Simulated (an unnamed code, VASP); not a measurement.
# One calculation of BH3, two programs

The input INCAR:

```
PREC     = Accurate       # precision mode
ENCUT    = 520            # plane-wave cutoff, eV
EDIFF    = 1E-6           # SCF threshold, eV
ISMEAR   = 0              # smearing method
SIGMA    = 0.1            # smearing width, eV
LREAL    = False          # projectors in reciprocal space
LASPH    = True           # aspherical terms in the spheres
NELM     = 100            # most SCF steps
ALGO     = Normal         # electronic algorithm
ISIF     = 2              # what is computed and relaxed
LWAVE    = False          # write WAVECAR
LCHARG   = False          # write CHGCAR
LDIPOL   = True         
IDIPOL   = 3            
DIPOL    = 0.5 0.5 0.630
GGA      = PE             # functional
IVDW     = 12             # dispersion correction
NBANDS   = 11             # bands
```

The input KPOINTS:

```
regular mesh
0
Gamma
  4 4 1
```

File POSCAR:

```
BH3
1.0
    5.7729299511      0.0000000000      0.0000000000
   -2.8864649755      4.9995039919      0.0000000000
    0.0000000000      0.0000000000     26.6190234734
B H
1 3
Direct
   -0.1522350497      0.1175820268      0.6232426933
   -0.0099297479      0.0083247434      0.6046256394
   -0.3524175943     -0.0896772731      0.6379525898
   -0.0107638595      0.2776548378      0.6546419453
```

Input for the unnamed code:

```yaml
crystal:
  lattice:
    - [5.7729299511, 0.0, 0.0]
    - [-2.8864649755, 4.9995039919, 0.0]
    - [0.0, 0.0, 26.6190234734]
  atoms:
    - { symbol: B, position: [-0.1522350497, 0.1175820268, 0.6232426933] }
    - { symbol: H, position: [-0.0099297479, 0.0083247434, 0.6046256394] }
    - { symbol: H, position: [-0.3524175943, -0.0896772731, 0.6379525898] }
    - { symbol: H, position: [-0.0107638595, 0.2776548378, 0.6546419453] }
basis:
  ecutwfc: 420
kpoints:
  mp_grid: { grid: [4, 4, 1] }
hamiltonian:
  xc: pbe
  dispersion: d3bj
scf:
  occupations: { method: gaussian, width: 0.1 }
output:
  forces: true
  eigenvalues: true
  write_density: true
  volumetric_format: npy
efield:
  axis: 3
  dipole_correction: true
  ramp_width: 0.04
```

Alike in both runs: task single point; functional PBE; dispersion D3(BJ); k mesh 4 × 4 × 1; occupations gaussian, width 0.1 eV; no spin polarisation.

```csv
,VASP,unnamed code
version,VASP 6.6.1,unnamed code
potentials or method,"VASP PAW PBE potentials, release 64 (B, H)","scalar-relativistic, plane waves, PAW"
plane-wave cutoff (eV),520,420
valence electrons in the cell,6,6
```

```csv
,VASP,unnamed code,unnamed code less VASP
gap on the k mesh at the Fermi level (eV),3.19,3.17,-0.016
rms of the force components (eV/Å),1.942,1.943,+0.0017
```

Atom by atom the forces differ by 0.002 eV/Å (rms over components).

Time and hardware:

- unnamed code: 2.1 s of wall time on 4 threads of an Arm Neoverse V2, started by `dft run input.yaml --threads 4 --pin off --max-ram 10240MiB --backend cpu --events-out ev --progress --plain --runs-dir out`.

Each time is that of a single run on a shared host, so it is rough. A run may also have computed things that aren't shown. The unnamed code was a development build.
